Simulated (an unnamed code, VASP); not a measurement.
**B: VASP beside the unnamed code**

The input INCAR:

```
PREC     = Accurate       # precision mode
ENCUT    = 500            # plane-wave cutoff, eV
EDIFF    = 1E-7           # SCF threshold, eV
ISMEAR   = 0              # smearing method
SIGMA    = 0.1            # smearing width, eV
LREAL    = F              # projectors in reciprocal space
LASPH    = T              # aspherical terms in the spheres
NELM     = 120            # most SCF steps
ALGO     = Normal         # electronic algorithm
ISIF     = 3              # what is computed and relaxed
LWAVE    = F              # write WAVECAR
LCHARG   = F              # write CHGCAR
GGA      = PE             # functional
IVDW     = 12             # dispersion correction
IBRION   = 2              # ionic algorithm
NSW      = 80             # ionic steps
EDIFFG   = -0.05          # ionic threshold
GGA_COMPAT= F            
NELMIN   = 4
```

File KPOINTS:

```
Automatic mesh
0
Gamma
  10 10 10
```

Contents of POSCAR:

```
B
1.0
    0.0000000000      1.7157029075      1.7157029075
    1.7157029075      0.0000000000      1.7157029075
    1.7157029075      1.7157029075      0.0000000000
B
1
Direct
    0.0000000000      0.0000000000      0.0000000000
```

Input for the unnamed code:

```yaml
crystal:
  lattice:
    - [0.0, 1.7157029075, 1.7157029075]
    - [1.7157029075, 0.0, 1.7157029075]
    - [1.7157029075, 1.7157029075, 0.0]
  atoms:
    - { symbol: B, position: [0.0, 0.0, 0.0] }
basis:
  ecutwfc: 420
kpoints:
  mp_grid: { grid: [10, 10, 10] }
hamiltonian:
  xc: pbe
  dispersion: d3bj
scf:
  occupations: { method: gaussian, width: 0.1 }
output:
  forces: true
  stress: true
  eigenvalues: true
relax:
  adjacent_minimum: "off"
  f_tol: 0.05
  max_steps: 60
  cell: { stress_tol: 0.5 }
```

Alike in both runs: task relaxation of cell and atoms; functional PBE; dispersion D3(BJ); k mesh 10 × 10 × 10; occupations gaussian, width 0.1 eV; no spin polarisation.

```csv
,VASP,unnamed code
version,VASP 6.6.1,unnamed code
potentials or method,"VASP PAW PBE potentials, release 64 (B), cutoff 500 eV","scalar-relativistic, plane waves, PAW"
valence electrons in the cell,3,3
```

|  | VASP | unnamed code | unnamed code less VASP |
| --- | --- | --- | --- |
| gap on the k mesh at the Fermi level, each at its own relaxed structure (eV) | none | none | - |
| relaxed volume (Å³/atom) | 5.73 | 5.74 | +0.016 |
| relaxed cell length with the largest relative difference (Å) | 2.008 | 2.010 | +0.0018 |

A gap of «none» marks a metal or a gap that the smearing closes. The unnamed code's warnings: dispersion switch in reach, relaxed geometry near dispersion switch.

Noted on VASP's run: the volume moved by over 15 %.

Cost of the runs:

|  | VASP | unnamed code |
| --- | --- | --- |
| wall time | not given | 3.9 s |
| run on | 1 core | 1 thread |
| processor | Intel Xeon 8259CL | Intel Xeon Platinum 8259CL (Skylake/Cascade Lake) |
| launch command | `mpirun -np 1 vasp_std > vasp.out` | `dft run input.yaml --threads 1 --pin off --max-ram 2560MiB --backend cpu --events-out ev --progress --plain --runs-dir out` |

Each time is that of a single run on a shared host, so it is rough. The unnamed code's time covers its whole relaxation, of 8 steps. The unnamed code was a development build. These times show the scale of the cost.
